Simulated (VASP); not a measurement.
# MgCd3Te4 (P-4m2) in VASP: a series of runs

The runs below take MgCd3Te4 through single point, with PBE.

All numbers are computed with VASP 6.6.1; they aren't measurements. Logs are shortened: lines on timing, memory, paths and dates and some standing lists are left out, and cuts for length are marked.

## Step 1: The cell of the first run

Symmetry: P-4m2, No. 115, tetragonal system. Conventional cell: a = 4.315 Å, b = 4.315 Å, c = 12.205 Å, α = 90.00°, β = 90.00°, γ = 90.00°. Mg (site symmetry -4m2) has 4 Te at 2.64 Å within 3.5 Å. Cd (site symmetry 2mm) has 4 Te at 2.64 Å within 3.5 Å. Within 3.5 Å of Cd (site symmetry -4m2) lie 4 Te at 2.64 Å. Within 3.5 Å of Te (site symmetry 2mm) lie 2 Mg at 2.64 Å and 2 Cd at 2.64 Å. Within 3.5 Å of Te (site symmetry 2mm) lie 4 Cd at 2.64 Å.

## Step 2: Single point, PBE

Input file INCAR:

```
SYSTEM = MgCd3Te4
  ALGO = Normal
  EDIFF = 1E-7
  ENCUT = 520
  GGA = PE
  ISIF = 2
  ISMEAR = 0
  LASPH = .TRUE.
  LCHARG = .TRUE.
  LELF = .TRUE.
  LREAL = .FALSE.
  LVHAR = .TRUE.
  LWAVE = .FALSE.
  NBANDS = 41
  NELM = 80
  PREC = Accurate
  SIGMA = 0.1
```

Input file KPOINTS:

```
k-points
0
G
  4 4 2
  0 0 0
```

Input file POSCAR:

```
MgCd3Te4
1.0
    4.3151379500      0.0000000000      0.0000000000
    0.0000000000      4.3151379500      0.0000000000
    0.0000000000      0.0000000000     12.2050532300
Mg Cd Te
1 3 4
Direct
    0.5000000000      0.5000000000      0.0000000000
    0.0000000000      0.0000000000      0.7500000000
    0.0000000000      0.0000000000      0.2500000000
    0.5000000000      0.5000000000      0.5000000000
    0.5000000000      0.0000000000      0.8750000000
    0.0000000000      0.5000000000      0.1250000000
    0.5000000000      0.0000000000      0.3750000000
    0.0000000000      0.5000000000      0.6250000000
```

Potentials or basis: VASP PAW PBE potentials, release 64 (Mg, Cd, Te).

Run with:

```console
$ cat potpaw_PBE.64/Mg/POTCAR potpaw_PBE.64/Cd/POTCAR potpaw_PBE.64/Te/POTCAR > POTCAR
$ mpirun -np 1 vasp_std > vasp.out
```

OUTCAR:

```text
SYSTEM = MgCd3Te4
   EDIFF = 1E-7
   ENCUT = 520
   GGA = PE
   ISIF = 2
   ISMEAR = 0
   LASPH = .TRUE.
   LREAL = .FALSE.
   NELM = 80
   PREC = Accurate

 ion  position               nearest neighbor table
   1  0.500  0.500  0.000-   5 2.64   6 2.64   5 2.64   6 2.64
   2  0.000  0.000  0.750-   5 2.64   8 2.64   8 2.64   5 2.64
   3  0.000  0.000  0.250-   6 2.64   7 2.64   6 2.64   7 2.64
   4  0.500  0.500  0.500-   7 2.64   8 2.64   7 2.64   8 2.64
   5  0.500  0.000  0.875-   1 2.64   2 2.64   1 2.64   2 2.64
   6  0.000  0.500  0.125-   1 2.64   3 2.64   3 2.64   1 2.64
   7  0.500  0.000  0.375-   3 2.64   4 2.64   4 2.64   3 2.64
   8  0.000  0.500  0.625-   2 2.64   4 2.64   2 2.64   4 2.64

  LATTYP: Found a simple tetragonal cell.
 ALAT       =     4.3151379500
 C/A-ratio  =     2.8284271260

  Lattice vectors:

 A1 = (   4.3151379500,   0.0000000000,   0.0000000000)
 A2 = (   0.0000000000,   4.3151379500,   0.0000000000)
 A3 = (   0.0000000000,   0.0000000000,  12.2050532300)

Analysis of symmetry for initial positions (statically):
=====================================================================
 Subroutine PRICEL returns:
 Original cell was already a primitive cell.

 Routine SETGRP: Setting up the symmetry group for a
 simple tetragonal supercell.

 Subroutine GETGRP returns: Found  8 space group operations
 (whereof  8 operations were pure point group operations)
 out of a pool of 16 trial point group operations.

The static configuration has the point symmetry D_2d.

Analysis of symmetry for dynamics (positions and initial velocities):
=====================================================================
 Subroutine PRICEL returns:
 Original cell was already a primitive cell.

 Routine SETGRP: Setting up the symmetry group for a
 simple tetragonal supercell.

 Subroutine GETGRP returns: Found  8 space group operations
 (whereof  8 operations were pure point group operations)
 out of a pool of 16 trial point group operations.

The dynamic configuration has the point symmetry D_2d.

 Subroutine INISYM returns: Found  8 space group operations
 (whereof  8 operations are pure point group operations),
 and found     1 'primitive' translations

----------------------------------------------------------------------------------------

                                     Primitive cell

  volume of cell :     227.2632

  direct lattice vectors                    reciprocal lattice vectors
     4.315137950  0.000000000  0.000000000     0.231742302  0.000000000  0.000000000
     0.000000000  4.315137950  0.000000000     0.000000000  0.231742302  0.000000000
     0.000000000  0.000000000 12.205053230     0.000000000  0.000000000  0.081933276

  length of vectors
     4.315137950  4.315137950 12.205053230     0.231742302  0.231742302  0.081933276

  position of ions in fractional coordinates (direct lattice)
     0.500000000  0.500000000  0.000000000
     0.000000000  0.000000000  0.750000000
     0.000000000  0.000000000  0.250000000
     0.500000000  0.500000000  0.500000000
     0.500000000  0.000000000  0.875000000
     0.000000000  0.500000000  0.125000000
     0.500000000  0.000000000  0.375000000
     0.000000000  0.500000000  0.625000000

  ion indices of the primitive-cell ions
   primitive index   ion index
                 1           1
                 2           2
                 3           3
                 4           4
                 5           5
                 6           6
                 7           7
                 8           8

----------------------------------------------------------------------------------------

 KPOINTS: k-points

Automatic generation of k-mesh.
 Grid dimensions read from file:
 generate k-points for:    4    4    2

 Generating k-lattice:

  Cartesian coordinates                     Fractional coordinates (reciprocal lattice)
     0.057935575  0.000000000  0.000000000     0.250000000  0.000000000  0.000000000
     0.000000000  0.057935575  0.000000000     0.000000000  0.250000000  0.000000000
     0.000000000  0.000000000  0.040966638     0.000000000  0.000000000  0.500000000

  Length of vectors
     0.057935575  0.057935575  0.040966638

  Shift w.r.t. Gamma in fractional coordinates (k-lattice)
     0.000000000  0.000000000  0.000000000

 Subroutine IBZKPT returns following result:
 ===========================================

 Found     12 irreducible k-points:

 Following reciprocal coordinates:
            Coordinates               Weight
  0.000000  0.000000  0.000000      1.000000
  0.250000  0.000000  0.000000      4.000000
  0.500000  0.000000  0.000000      2.000000
  0.250000  0.250000  0.000000      4.000000
  0.500000  0.250000  0.000000      4.000000
  0.500000  0.500000  0.000000      1.000000
  0.000000  0.000000  0.500000      1.000000
  0.250000  0.000000  0.500000      4.000000
  0.500000  0.000000  0.500000      2.000000
  0.250000  0.250000  0.500000      4.000000
  0.500000  0.250000  0.500000      4.000000
  0.500000  0.500000  0.500000      1.000000
   k-points           NKPTS =     12   k-points in BZ     NKDIM =     12   number of bands    NBANDS=     41
   number of dos      NEDOS =    301   number of ions     NIONS =      8
   total plane-waves  NPLWV =  98304
   dimension x,y,z NGX =    32 NGY =   32 NGZ =   96
   dimension x,y,z NGXF=    64 NGYF=   64 NGZF=  192
   ions per type =               1   3   4
   NGX,Y,Z   is equivalent  to a cutoff of  12.33, 12.33, 13.08 a.u.
   NGXF,Y,Z  is equivalent  to a cutoff of  24.66, 24.66, 26.15 a.u.
 SYSTEM =  MgCd3Te4
   PREC   = accura    normal or accurate (medium, high low for compatibility)
   ISTART =      0    job   : 0-new  1-cont  2-samecut
   ICHARG =      2    charge: 1-file 2-atom 10-const
   ISPIN  =      1    spin polarized calculation?
   LNONCOLLINEAR =      F non collinear calculations
   LSORBIT =      F    spin-orbit coupling
   LASPH  =      T    aspherical Exc in radial PAW
   ENCUT  =  520.0 eV  38.22 Ry    6.18 a.u.   8.02  8.02 22.69*2*pi/ulx,y,z
   NELM   =     80;   NELMIN=  2; NELMDL= -5     # of ELM steps
   EDIFF  = 0.1E-06   stopping-criterion for ELM
   LREAL  =      F    real-space projection
   EDIFFG = 0.1E-05   stopping-criterion for IOM
   NSW    =      0    number of steps for IOM
   IBRION =     -1    ionic relax: 0-MD 1-quasi-New 2-CG
   NFREE  =      0    steps in history (QN), initial steepest desc. (CG)
   ISIF   =      2    stress and relaxation
   ISYM   =      2    0-nonsym 1-usesym 2-fastsym
   POTIM  = 0.5000    time-step for ionic-motion
   TEBEG  =    0.0;   TEEND  =   0.0 temperature during run
   PSTRESS=    0.0 pullay stress
   NELECT =      62.0000    total number of electrons
   NUPDOWN=      -1.0000    fix difference up-down
   EMIN   =  10.00;   EMAX   =-10.00  energy-range for DOS
   EFERMI =   0.00;   METHOD = LEGACY
   ISMEAR =     0;   SIGMA  =   0.10  broadening in eV -4-tet -1-fermi 0-gaus
   EFERMI_NEDOS =   21; number of points for ismear=-14 and -15
   IALGO  =     38    algorithm
   IMIX   =      4    mixing-type and parameters
     AMIX     =   0.40;   BMIX     =  1.00
     AMIX_MAG =   1.60;   BMIX_MAG =  1.00
  volume/ion in A,a.u.               =      28.41       191.71
  Fermi-wavevector in a.u.,A,eV,Ry     =   1.061767  2.006448 15.338504  1.127348
  Thomas-Fermi vector in A             =   2.197194
   LORBIT       =      0    0 simple, 1 ext, 2 COOP (PROOUT), +10 PAW based schemes
   GGA     = PE    functional components
   LHFCALC =     F    Hartree Fock is set to
   AEXX    =    0.0000 exact exchange contribution
   IVDW    =     0    specifies the selected vdW correction
   LEPSILON=     F    determine dielectric tensor
   LRPA    =     F    only Hartree local field effects (RPA)
 non-spin polarized calculation
 Gauss-broadening in eV      SIGMA  =   0.10
  energy-cutoff  :      520.00
  volume of cell :      227.26
 maximum number of plane-waves:      6168
   NGX = 17   NGY = 17   NGZ = 45

 number of electron      61.9999987 magnetization

 Free energy of the ion-electron system (eV)
  ---------------------------------------------------
  ext. energy  EPLUGINS =         0.00000000
  ---------------------------------------------------
  free energy    TOTEN  =       -18.59277316 eV

  energy without entropy =      -18.59277316  energy(sigma->0) =      -18.59277316

 E-fermi :   4.4923     XC(G=0):  -9.1809

 val. band max:        3.9965336532   @ k =   0.0000   0.0000   0.0000
 cond. band min:       5.7166989547   @ k =   0.0000   0.0000   0.0000
 fundamental gap:      1.7201653015
 Fermi energy:         4.4923162217

 k-point     1 :       0.0000    0.0000    0.0000
  band No.  band energies     occupation
      1      -8.0992      2.00000
      2      -7.7022      2.00000
      3      -7.5984      2.00000
      4      -7.1534      2.00000
      5      -4.8848      2.00000
      6      -4.8848      2.00000
[... 33 lines left out ...]
     40       8.6869      0.00000
     41       8.6957      0.00000

 k-point     2 :       0.2500    0.0000    0.0000
  band No.  band energies     occupation
      1      -7.8978      2.00000
      2      -7.6184      2.00000
      3      -7.4687      2.00000
      4      -7.1401      2.00000
      5      -4.8582      2.00000
      6      -4.8416      2.00000
[... 33 lines left out ...]
     40       9.0749      0.00000
     41       9.6648      0.00000

 k-point     3 :       0.5000    0.0000    0.0000
  band No.  band energies     occupation
      1      -7.6097      2.00000
      2      -7.6095      2.00000
      3      -7.2560      2.00000
      4      -7.2058      2.00000
      5      -4.8137      2.00000
      6      -4.8104      2.00000
[... 33 lines left out ...]
     40       9.5216      0.00000
     41       9.6261      0.00000

 k-point     4 :       0.2500    0.2500    0.0000
  band No.  band energies     occupation
      1      -7.7345      2.00000
      2      -7.5429      2.00000
      3      -7.3386      2.00000
      4      -7.0943      2.00000
      5      -4.7951      2.00000
      6      -4.7917      2.00000
[... 33 lines left out ...]
     40       9.8537      0.00000
     41       9.9642      0.00000

 k-point     5 :       0.5000    0.2500    0.0000
  band No.  band energies     occupation
      1      -7.5205      2.00000
      2      -7.5204      2.00000
      3      -7.1385      2.00000
      4      -7.1065      2.00000
      5      -4.7733      2.00000
      6      -4.7577      2.00000
[... 33 lines left out ...]
     40      10.3087      0.00000
     41      10.3620      0.00000

 k-point     6 :       0.5000    0.5000    0.0000
  band No.  band energies     occupation
      1      -7.4330      2.00000
      2      -7.4330      2.00000
      3      -7.0120      2.00000
      4      -7.0120      2.00000
      5      -4.7261      2.00000
      6      -4.7021      2.00000
[... 33 lines left out ...]
     40       9.9188      0.00000
     41       9.9188      0.00000

 k-point     7 :       0.0000    0.0000    0.5000
  band No.  band energies     occupation
      1      -8.0519      2.00000
      2      -7.8592      2.00000
      3      -7.4569      2.00000
      4      -7.1835      2.00000
      5      -4.8862      2.00000
      6      -4.8862      2.00000
[... 33 lines left out ...]
     40       9.2874      0.00000
     41       9.2874      0.00000

 k-point     8 :       0.2500    0.0000    0.5000
  band No.  band energies     occupation
      1      -7.8729      2.00000
      2      -7.6903      2.00000
      3      -7.4097      2.00000
      4      -7.1520      2.00000
      5      -4.8592      2.00000
      6      -4.8400      2.00000
[... 33 lines left out ...]
     40       9.3026      0.00000
     41       9.3740      0.00000

 k-point     9 :       0.5000    0.0000    0.5000
  band No.  band energies     occupation
      1      -7.6097      2.00000
      2      -7.6095      2.00000
      3      -7.2560      2.00000
      4      -7.2058      2.00000
      5      -4.8130      2.00000
      6      -4.8116      2.00000
[... 33 lines left out ...]
     40       9.2385      0.00000
     41       9.4847      0.00000

 k-point    10 :       0.2500    0.2500    0.5000
  band No.  band energies     occupation
      1      -7.7232      2.00000
      2      -7.5680      2.00000
      3      -7.3204      2.00000
      4      -7.0988      2.00000
      5      -4.7956      2.00000
      6      -4.7923      2.00000
[... 33 lines left out ...]
     40       9.4903      0.00000
     41       9.5230      0.00000

 k-point    11 :       0.5000    0.2500    0.5000
  band No.  band energies     occupation
      1      -7.5205      2.00000
      2      -7.5204      2.00000
      3      -7.1385      2.00000
      4      -7.1065      2.00000
      5      -4.7727      2.00000
      6      -4.7579      2.00000
[... 33 lines left out ...]
     40      10.2548      0.00000
     41      10.2754      0.00000

 k-point    12 :       0.5000    0.5000    0.5000
  band No.  band energies     occupation
      1      -7.4330      2.00000
      2      -7.4330      2.00000
      3      -7.0120      2.00000
      4      -7.0120      2.00000
      5      -4.7261      2.00000
      6      -4.7046      2.00000
[... 33 lines left out ...]
     40      11.8876      0.00000
     41      11.9394      0.00000

------------------------ aborting loop because EDIFF is reached ----------------------------------------

  FORCE on cell =-STRESS in cart. coord.  units (eV):
  Direction    XX          YY          ZZ          XY          YZ          ZX
  --------------------------------------------------------------------------------------
  -------------------------------------------------------------------------------------
  Total       20.3963492     20.3963492     19.8152136      0.0000000      0.0000000      0.0000000
  in kB      143.7917518    143.7917518    139.6948172      0.0000000      0.0000000      0.0000000
  external PRESSURE =     142.4261070 kB  Pullay stress =       0.0000000 kB

 VOLUME and BASIS-vectors are now :
 -----------------------------------------------------------------------------
  energy-cutoff  :      520.00
  volume of cell :      227.26
      direct lattice vectors                 reciprocal lattice vectors
     4.315137950  0.000000000  0.000000000     0.231742302  0.000000000  0.000000000
     0.000000000  4.315137950  0.000000000     0.000000000  0.231742302  0.000000000
     0.000000000  0.000000000 12.205053230     0.000000000  0.000000000  0.081933276

 POSITION                                       TOTAL-FORCE (eV/Angst)
 -----------------------------------------------------------------------------------
      2.15757      2.15757      0.00000        -0.000000     -0.000000      0.000000
      0.00000      0.00000      9.15379         0.000000     -0.000000     -0.007167
      0.00000      0.00000      3.05126         0.000000     -0.000000      0.007167
      2.15757      2.15757      6.10253        -0.000000      0.000000      0.000000
      2.15757      0.00000     10.67942        -0.000000     -0.000000      0.712514
      0.00000      2.15757      1.52563        -0.000000     -0.000000     -0.712514
      2.15757      0.00000      4.57689        -0.000000     -0.000000      0.009572
      0.00000      2.15757      7.62816        -0.000000     -0.000000     -0.009572
 -----------------------------------------------------------------------------------
    total drift:                               -0.000000      0.000000      0.000000

  FREE ENERGIE OF THE ION-ELECTRON SYSTEM (eV)
  ---------------------------------------------------
  free  energy   TOTEN  =       -18.5927731571 eV

  energy  without entropy=      -18.5927731571  energy(sigma->0) =      -18.59277316
```

Wall time 69 s (1 thread of Intel Xeon 6975P-C (Granite Rapids), shared host); peak memory 0.36 GiB.

What came out:

```
Free energy            : -18.5928 eV
Pressure               : 14.2 GPa
Largest force          : 0.713 eV/Å
Band gap on the k mesh : 1.72 eV
```

Forces in eV/Å, atoms in the order of the input:
```
Mg   0.000  0.000  0.000
Cd   0.000  0.000 -0.007
Cd   0.000  0.000  0.007
Cd   0.000  0.000  0.000
Te   0.000  0.000  0.713
Te   0.000  0.000 -0.713
Te   0.000  0.000  0.010
Te   0.000  0.000 -0.010
```

Stress tensor (GPa, compression positive):
```
14.38  0.00  0.00
 0.00 14.38  0.00
 0.00  0.00 13.97
```

Levels at points of the mesh, in eV from the valence-band top:
| k point | band 29 | band 30 | band 31 | band 32 | band 33 | band 34 |
| --- | --- | --- | --- | --- | --- | --- |
| (0.00, 0.00, 0.00) | -0.04 | 0.00 | 0.00 | 1.72 | 2.22 | 2.72 |
| (0.50, 0.00, 0.00) | -0.91 | -0.91 | -0.90 | 2.13 | 2.51 | 3.59 |
| (0.50, 0.50, 0.00) | -2.33 | -2.33 | -2.32 | 2.18 | 2.18 | 2.45 |
| (0.00, 0.00, 0.50) | -0.70 | -0.31 | -0.31 | 2.29 | 2.49 | 2.82 |
| (0.50, 0.00, 0.50) | -0.98 | -0.91 | -0.91 | 2.91 | 2.97 | 3.01 |
| (0.50, 0.50, 0.50) | -2.58 | -2.53 | -2.53 | 2.86 | 2.86 | 3.19 |

Caveat: the cell stands under pressure; spin-orbit coupling is left out, which moves the levels of the heavy elements. A k mesh can miss the band edges.

(Part 1 of 2 ends here.)
